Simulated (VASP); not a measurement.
Set up this calculation in VASP 6.6.1, as the native input.

```
Task                   : single point
Functional             : PBE
Potentials or basis    : VASP PAW PBE potentials, release 64 (Ta_pv, W_sv)
Cutoff                 : 520 eV
k mesh                 : 14 × 14 × 4
Occupations            : gaussian, width 0.1 eV
Spin                   : no spin polarisation
Dipole correction      : no
Further INCAR settings : ALGO = Fast; EDIFF = 1e-07; NBANDS = 44
```

The structure of Ta5W lies in POSCAR:

```
Ta5W
1.0
    1.6420688000     -2.3373957000      0.0000000000
    1.6420688000      2.3373957000      0.0000000000
    0.0000000000      0.0000000000     13.9541769000
Ta W
5 1
Direct
    0.0000000000      0.0000000000      0.1603900000
    0.5000000000      0.5000000000      0.3301450000
    0.0000000000      0.0000000000      0.5000000000
    0.5000000000      0.5000000000      0.6698550000
    0.0000000000      0.0000000000      0.8396100000
    0.5000000000      0.5000000000      0.0000000000
```

The input as run:

INCAR

```
SYSTEM = Ta5W
PREC = Accurate ; ENCUT = 520
EDIFF = 1E-7 ; ISMEAR = 0
SIGMA = 0.1 ; LREAL = .FALSE.
LASPH = .TRUE. ; NELM = 60
ALGO = Fast ; ISIF = 2
LWAVE = .FALSE. ; LCHARG = .FALSE.
GGA = PE ; NBANDS = 44
```

KPOINTS

```
regular mesh
0
G
  14 14 4
  0 0 0
```

Potentials or basis: VASP PAW PBE potentials, release 64 (Ta_pv, W_sv).

Command:

```sh
$ cat potpaw_PBE.64/Ta_pv/POTCAR potpaw_PBE.64/W_sv/POTCAR > POTCAR
$ mpirun -np 1 vasp_std > vasp.out
```

Results of the run:

| Property | Result |
| --- | --- |
| Pressure | 0.2 GPa |
| Largest force | 0.011 eV/Å |
| Band gap on the k mesh | zero (an odd number of electrons rules out a gap without spin polarisation) |

Caveat: spin-orbit coupling is left out, which moves the levels of the heavy elements.

Wall time 23 min on 1 thread of Intel Xeon 8481C, with other jobs on the host, peak memory 0.71 GiB.
